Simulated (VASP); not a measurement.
# Hf18H2O37 in VASP: single point with PBE+D3(BJ)

Aim: the single point of Hf18H2O37 with PBE+D3(BJ).

All numbers are computed with VASP 6.6.1; they aren't measurements. Logs are shortened: lines on timing, memory, paths and dates and some standing lists are left out, and cuts for length are marked.

## (1) The cell of the first run

The cell holds a slab with vacuum, 57 atoms: a = 10.776 Å, b = 10.776 Å, c = 19.899 Å, α = 90.00°, β = 90.00°, γ = 60.00°.

## (2) Single point, PBE+D3(BJ)

Input file INCAR:

```
SYSTEM = Hf18H2O37
  PREC = Accurate
  ENCUT = 520
  EDIFF = 1E-6
  ISMEAR = 0
  SIGMA = 0.03
  LREAL = Auto
  LASPH = .TRUE.
  NELM = 120
  ALGO = Normal
  ISIF = 2
  LWAVE = .FALSE.
  LCHARG = .FALSE.
  GGA = PE
  IVDW = 12
  NBANDS = 236
  GGA_COMPAT = .FALSE.
  NELMDL = -8
```

Input file KPOINTS:

```
Automatic mesh
0
G
  1 1 1
  0 0 0
```

Input file POSCAR:

```
Hf18H2O37
1.0
   10.7763070000      0.0000000000      0.0000000000
    5.3881540000      9.3325560000      0.0000000000
    0.0000000000      0.0000000000     19.8994090000
Hf O H
18 37 2
Direct
    0.8888890036      0.2222219722      0.1624789962
    0.2222220276      0.2222219722      0.1624789962
    0.5555559796      0.2222219722      0.1624789962
    0.8888890224      0.5555559484      0.1624789962
    0.2222220464      0.5555559484      0.1624789962
    0.5555559984      0.5555559484      0.1624789962
    0.8888890594      0.8888889603      0.1624789962
    0.2222219906      0.8888889603      0.1624789962
    0.5555560354      0.8888889603      0.1624789962
   -0.0048579303      0.0028482015      0.3051041365
    0.3353334691      0.0028489516      0.3051025787
    0.6671651531     -0.0009863321      0.3038539989
   -0.0004513876      0.3342295508      0.3052976598
    0.3325216916      0.3277545830      0.3049683033
    0.6730515678      0.3277767634      0.3049629765
    0.0000623011      0.6668778628      0.3052117276
    0.3218366283      0.6896602603      0.3105138449
    0.6664097170      0.6669030435      0.3052115266
    0.1092711527      0.4441303111      0.3441359490
    0.4806365430      0.3720432002      0.3629247482
    0.7799257800      0.4441300968      0.3441378586
    0.0951503120      0.7907923617      0.3426758051
    0.4473807033      0.7908057557      0.3427001777
    0.7790281360      0.7752524603      0.3450754241
    0.1093222025      0.1146781225      0.3443463070
    0.4442635053      0.1075303486      0.3440628312
    0.7815422868      0.1075203835      0.3440635850
    0.0000000000      0.0000000000      0.1993260202
    0.3333330240      0.0000000000      0.1993260202
    0.6666669760      0.0000000000      0.1993260202
    0.0000000370      0.3333330119      0.1993260202
    0.3333329682      0.3333330119      0.1993260202
    0.6666670130      0.3333330119      0.1993260202
   -0.0000000370      0.6666669881      0.1993260202
    0.3333329870      0.6666669881      0.1993260202
    0.6666670318      0.6666669881      0.1993260202
    0.8876773156      0.2235394034      0.2674214596
    0.2221105425      0.2235371532      0.2674223642
    0.5559382464      0.2214594801      0.2658762378
    0.8882209502      0.5568883808      0.2671383859
    0.2353735766      0.5514937173      0.2740298468
    0.5464735964      0.5514905027      0.2740211531
    0.8846677646      0.8892477045      0.2662296654
    0.2204321878      0.8924878672      0.2690515583
    0.5594030565      0.8892488832      0.2662308715
    0.7777779724      0.7777780278      0.1256320225
    0.1111109964      0.7777780278      0.1256320225
    0.4444440204      0.7777780278      0.1256320225
    0.7777780094      0.1111110397      0.1256320225
    0.1111109406      0.1111110397      0.1256320225
    0.4444439646      0.1111110397      0.1256320225
    0.7777779536      0.4444440516      0.1256320225
    0.1111109776      0.4444440516      0.1256320225
    0.4444440016      0.4444440516      0.1256320225
    0.3579960938      0.6174844276      0.4073675253
    0.3296219364      0.6761200254      0.4473009224
    0.4396350082      0.4542056860      0.3958903503
```

Potentials or basis: VASP PAW PBE potentials, release 64 (Hf_pv, O, H).

The run is started by

```bash
> cat potpaw_PBE.64/Hf_pv/POTCAR potpaw_PBE.64/O/POTCAR potpaw_PBE.64/H/POTCAR > POTCAR
> mpirun -np 1 vasp_gam > vasp.out
```

OUTCAR:

```text
SYSTEM = Hf18H2O37
   PREC = Accurate
   ENCUT = 520
   EDIFF = 1E-6
   ISMEAR = 0
   LREAL = Auto
   LASPH = .TRUE.
   NELM = 120
   ISIF = 2
   GGA = PE
   IVDW = 12
   NELMDL = -8
 IVDW          = 12

 ion  position               nearest neighbor table
   1  0.889  0.222  0.162-  37 2.09  50 2.20  49 2.20  28 2.20  33 2.20  52 2.20  31 2.20  15 3.48
                            10 3.50  13 3.52   8 3.59   7 3.59   2 3.59   3 3.59   6 3.59   4 3.59
   2  0.222  0.222  0.162-  38 2.09  51 2.20  29 2.20  31 2.20  32 2.20  50 2.20  53 2.20  14 3.48
                            11 3.50  13 3.52   1 3.59   8 3.59   4 3.59   9 3.59   3 3.59   5 3.59
   3  0.556  0.222  0.162-  39 2.06  30 2.20  49 2.20  54 2.20  33 2.20  51 2.20  32 2.20  12 3.50
                            14 3.52  15 3.52   9 3.59   1 3.59   7 3.59   2 3.59   5 3.59   6 3.59
   4  0.889  0.556  0.162-  40 2.08  53 2.20  36 2.20  34 2.20  46 2.20  52 2.20  31 2.20  13 3.51
                            18 3.52  16 3.52   9 3.59   6 3.59   5 3.59   7 3.59   2 3.59   1 3.59
   5  0.222  0.556  0.162-  54 2.20  35 2.20  47 2.20  34 2.20  53 2.20  32 2.20  41 2.22  16 3.52
                            14 3.54   7 3.59   8 3.59   4 3.59   6 3.59   3 3.59   2 3.59  17 3.67
   6  0.556  0.556  0.162-  52 2.20  48 2.20  36 2.20  33 2.20  35 2.20  54 2.20  42 2.22  18 3.52
                            15 3.54   4 3.59   9 3.59   1 3.59   8 3.59   5 3.59   3 3.59  17 3.67
   7  0.889  0.889  0.162-  43 2.07  47 2.20  34 2.20  28 2.20  46 2.20  49 2.20  30 2.20  12 3.49
                            10 3.50  16 3.52   8 3.59   5 3.59   1 3.59   9 3.59   3 3.59   4 3.59
   8  0.222  0.889  0.162-  44 2.12  47 2.20  35 2.20  28 2.20  48 2.20  50 2.20  29 2.20  17 3.48
                            11 3.54  10 3.54   7 3.59   1 3.59   5 3.59   2 3.59   6 3.59   9 3.59
   9  0.556  0.889  0.162-  45 2.07  46 2.20  36 2.20  30 2.20  51 2.20  48 2.20  29 2.20  12 3.49
[... 44 lines left out ...]
  44  0.220  0.892  0.269-  17 2.06   8 2.12  11 2.22  10 2.22
  45  0.559  0.889  0.266-   9 2.07  12 2.16  18 2.22  11 2.23
  46  0.778  0.778  0.126-   9 2.20   7 2.20   4 2.20
  47  0.111  0.778  0.126-   7 2.20   8 2.20   5 2.20
  48  0.444  0.778  0.126-   8 2.20   6 2.20   9 2.20
  49  0.778  0.111  0.126-   1 2.20   3 2.20   7 2.20
  50  0.111  0.111  0.126-   1 2.20   2 2.20   8 2.20
  51  0.444  0.111  0.126-   2 2.20   9 2.20   3 2.20
  52  0.778  0.444  0.126-   6 2.20   1 2.20   4 2.20
  53  0.111  0.444  0.126-   4 2.20   2 2.20   5 2.20
  54  0.444  0.444  0.126-   5 2.20   3 2.20   6 2.20
  55  0.358  0.617  0.407-  56 0.96  17 2.04
  56  0.330  0.676  0.447-  55 0.96
  57  0.440  0.454  0.396-  20 1.01

  LATTYP: Found a hexagonal cell.
 ALAT       =    10.7763075782
 C/A-ratio  =     1.8465888112

  Lattice vectors:

 A1 = (  -5.3881540000,  -9.3325560000,   0.0000000000)
 A2 = (  10.7763070000,   0.0000000000,   0.0000000000)
 A3 = (   0.0000000000,   0.0000000000,  19.8994090000)

Analysis of symmetry for initial positions (statically):
=====================================================================
 Subroutine PRICEL returns:
 Original cell was already a primitive cell.

 Routine SETGRP: Setting up the symmetry group for a
[... 223 lines left out ...]
   IALGO  =     38    algorithm
   IMIX   =      4    mixing-type and parameters
     AMIX     =   0.40;   BMIX     =  1.00
     AMIX_MAG =   1.60;   BMIX_MAG =  1.00
  volume/ion in A,a.u.               =      35.11       236.94
  Fermi-wavevector in a.u.,A,eV,Ry     =   0.960355  1.814807 12.548399  0.922281
  Thomas-Fermi vector in A             =   2.089632
   LORBIT       =      0    0 simple, 1 ext, 2 COOP (PROOUT), +10 PAW based schemes
   GGA     = PE    functional components
   LHFCALC =     F    Hartree Fock is set to
   AEXX    =    0.0000 exact exchange contribution
   IVDW    =    12    specifies the selected vdW correction
   LEPSILON=     F    determine dielectric tensor
   LRPA    =     F    only Hartree local field effects (RPA)
 non-spin polarized calculation
 Gauss-broadening in eV      SIGMA  =   0.03
  energy-cutoff  :      520.00
  volume of cell :     2001.29
 maximum number of plane-waves:     26902
   NGX = 41   NGY = 41   NGZ = 73

 number of electron     404.0000002 magnetization

 Free energy of the ion-electron system (eV)
  ---------------------------------------------------
  ext. energy  EPLUGINS =         0.00000000
  ---------------------------------------------------
  free energy    TOTEN  =      -548.66665305 eV

  energy without entropy =     -548.66665305  energy(sigma->0) =     -548.66665305

 E-fermi :  -3.0971     XC(G=0):  -4.2950

 val. band max:       -3.3280669938   @ k =   0.0000   0.0000   0.0000
 cond. band min:       0.9698942776   @ k =   0.0000   0.0000   0.0000
 fundamental gap:      4.2979612714
 Fermi energy:        -3.0971403917

 k-point     1 :       0.0000    0.0000    0.0000
  band No.  band energies     occupation
      1     -33.3894      2.00000
      2     -33.3580      2.00000
      3     -33.3319      2.00000
      4     -33.3159      2.00000
      5     -33.3133      2.00000
      6     -33.3007      2.00000
[... 206 lines left out ...]
    213       1.3209      0.00000
    214       1.3596      0.00000
 [bands above 214 left out]

------------------------ aborting loop because EDIFF is reached ----------------------------------------

 Edisp (eV)   -8.25945

 E8    (eV) :    -3.6984

  FORCE on cell =-STRESS in cart. coord.  units (eV):
  Direction    XX          YY          ZZ          XY          YZ          ZX
  --------------------------------------------------------------------------------------
  -------------------------------------------------------------------------------------
  Total     -70.45774   -61.26537    -4.68396    -0.01064     0.22112     0.00830
  in kB     -56.40642   -49.04727    -3.74984    -0.00852     0.17703     0.00665
  external pressure =      -36.40 kB  Pullay stress =        0.00 kB

 VOLUME and BASIS-vectors are now :
 -----------------------------------------------------------------------------
  energy-cutoff  :      520.00
  volume of cell :     2001.29
      direct lattice vectors                 reciprocal lattice vectors
    10.776307000  0.000000000  0.000000000     0.092796168 -0.053575896  0.000000000
     5.388154000  9.332556000  0.000000000     0.000000000  0.107151781  0.000000000
     0.000000000  0.000000000 19.899409000     0.000000000  0.000000000  0.050252749

 POSITION                                       TOTAL-FORCE (eV/Angst)
 -----------------------------------------------------------------------------------
     10.77631      2.07390      3.23324        -0.041609     -0.008919      0.281146
      3.59210      2.07390      3.23324         0.040779     -0.009217      0.282414
      7.18421      2.07390      3.23324        -0.000443     -0.062624      0.252970
     12.57236      5.18476      3.23324        -0.000764     -0.061228      0.418698
      5.38815      5.18476      3.23324         0.763222      0.128068      1.141038
      8.98026      5.18476      3.23324        -0.763618      0.128217      1.141405
[... 49 lines left out ...]
      7.19515      6.30993      8.90102         0.001299      0.050216      0.092393
      7.18497      4.23890      7.87798        -0.001066      0.072868      0.052691
 -----------------------------------------------------------------------------------
    total drift:                                0.022649     -0.005365      0.012989

  FREE ENERGIE OF THE ION-ELECTRON SYSTEM (eV)
  ---------------------------------------------------
  free  energy   TOTEN  =      -556.9261025632 eV

  energy  without entropy=     -556.9261025632  energy(sigma->0) =     -556.92610256
```

It took 15 min on 1 thread of Intel Xeon 6975P-C (Granite Rapids), shared host; peak memory 1.7 GiB.

Results:

```
Free energy                : -556.9261 eV
Largest force              : 1.379 eV/Å
Band gap on the k mesh     : 4.30 eV
Dispersion energy per atom : -0.145 eV
```

Forces in eV/Å, atoms in the order of the input:
```
Hf  -0.042 -0.009  0.281
Hf   0.041 -0.009  0.282
Hf   0.000 -0.063  0.253
Hf  -0.001 -0.061  0.419
Hf   0.763  0.128  1.141
Hf  -0.764  0.128  1.141
Hf  -0.094  0.150  0.277
Hf   0.000 -0.495  0.515
Hf   0.093  0.150  0.278
Hf  -0.025 -0.020 -0.149
Hf   0.024 -0.019 -0.148
Hf   0.002 -0.008 -0.184
Hf   0.000  0.005 -0.158
Hf   0.016 -0.045 -0.136
Hf  -0.018 -0.045 -0.136
Hf  -0.026  0.030 -0.153
Hf  -0.002  0.026 -0.042
Hf   0.024  0.028 -0.152
O   -0.006 -0.007 -0.100
O   -0.001 -0.083 -0.163
O    0.005 -0.005 -0.101
O    0.006  0.020 -0.107
O   -0.007  0.019 -0.107
O   -0.004 -0.004 -0.102
O    0.001  0.020 -0.092
O   -0.022  0.001 -0.114
O    0.018  0.002 -0.114
O   -0.009 -0.019  0.273
O    0.015 -0.019  0.265
O   -0.008  0.143 -0.235
O    0.003 -0.023  0.251
O   -0.194  0.177  0.153
O    0.189  0.182  0.150
O    0.632 -0.403  0.584
O    0.003  0.429 -0.292
O   -0.635 -0.396  0.586
O   -0.011  0.004  0.001
O    0.018 -0.001  0.003
O   -0.001 -0.009 -0.028
O    0.001 -0.002 -0.003
O   -0.015 -0.009 -0.005
O    0.022 -0.004 -0.005
O   -0.002  0.001 -0.010
O   -0.001 -0.026  0.007
O    0.011  0.002 -0.010
O   -0.002 -0.110 -0.367
O   -0.091 -0.015 -0.469
O    0.092 -0.011 -0.467
O    0.069  0.013 -0.409
O    0.004  0.042 -0.440
O   -0.074  0.009 -0.410
O   -0.001  0.028 -0.428
O   -0.001  0.027 -0.430
O    0.001  0.045 -0.494
O    0.002 -0.010 -0.242
H    0.001  0.050  0.092
H   -0.001  0.073  0.053
```

Caveat: the k points lie up to 0.67 Å⁻¹ apart; there is no dipole correction, which matters where the two faces differ; spin-orbit coupling is left out, which moves the levels of the heavy elements.
